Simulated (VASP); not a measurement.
Wanted: the native input for a VASP 6.6.1 run.

```yaml
Task: relaxation of cell and atoms
Functional: PBE
Potentials_or_basis: VASP PAW PBE potentials, release 64 (K_sv, B, Ru_pv)
Cutoff: 600 eV
k_mesh: 4 × 4 × 4
Occupations: gaussian, width 0.1 eV
Spin: no spin polarisation
Dipole_correction: no
Further_INCAR_settings: ALGO = Normal; EDIFF = 1e-07; IBRION = 2; EDIFFG = -0.04; NSW = 90; ISIF = 3
```

The structure of K2BRu2 lies in POSCAR:

```
K2BRu2
1.0
    4.2043230700      0.0000000000      0.0000000000
    0.0000000000      4.2043230700      0.0000000000
    0.0000000000      0.0000000000      5.9745129500
K B Ru
2 1 2
Direct
    0.5000000000      0.0000000000      0.0125799200
    0.0000000000      0.5000000000      0.0125799200
    0.0000000000      0.0000000000      0.9269363500
    0.5000000000      0.0000000000      0.4663250600
    0.0000000000      0.5000000000      0.4663250600
```

The cell was generated, and may not be a known phase.

These files were run (other wordings do the same):

INCAR

```
SYSTEM = K2BRu2
PREC     = Accurate       ! precision mode
ENCUT    = 600            ! plane-wave cutoff, eV
EDIFF    = 1E-7           ! SCF threshold, eV
ISMEAR   = 0              ! smearing method
SIGMA    = 0.1            ! smearing width, eV
LREAL    = .FALSE.        ! projectors in reciprocal space
LASPH    = .TRUE.         ! aspherical terms in the spheres
NELM     = 80             ! most SCF steps
ALGO     = Normal         ! electronic algorithm
ISIF     = 3              ! what is computed and relaxed
LWAVE    = .FALSE.        ! write WAVECAR
LCHARG   = .FALSE.        ! write CHGCAR
GGA      = PE             ! functional
IBRION   = 2              ! ionic algorithm
NSW      = 90             ! ionic steps
EDIFFG   = -0.04          ! ionic threshold
```

KPOINTS

```
Automatic mesh
0
G
  4 4 4
  0 0 0
```

Potentials or basis: VASP PAW PBE potentials, release 64 (K_sv, B, Ru_pv).

Run with:

```console
$ cat potpaw_PBE.64/K_sv/POTCAR potpaw_PBE.64/B/POTCAR potpaw_PBE.64/Ru_pv/POTCAR > POTCAR
$ mpirun -np 1 vasp_std > vasp.out
```

Results of the run:

```json
{"Relaxed volume": "20.33 Å³/atom", "Relaxed cell": "a = 4.090 Å, b = 4.090 Å, c = 6.077 Å, α = 90.00°, β = 90.00°, γ = 90.00°", "Space group after relaxing (to 0.1 Å)": "P4mm (No. 99)", "Energy gained by relaxing": "2128.3 meV/atom", "Ionic steps": "24", "Pressure after relaxing": "-0.1 GPa", "Largest force after relaxing": "0.016 eV/Å", "Band gap on the k mesh": "zero (an odd number of electrons rules out a gap without spin polarisation)"}
```

Caveat: the k points lie up to 0.38 Å⁻¹ apart in the final cell, too coarse for converged energies and pressures of a metal.

Wall time 19 min on 1 thread of AMD EPYC 7R13 Processor (Zen 3) (shared host), peak memory 0.26 GiB.
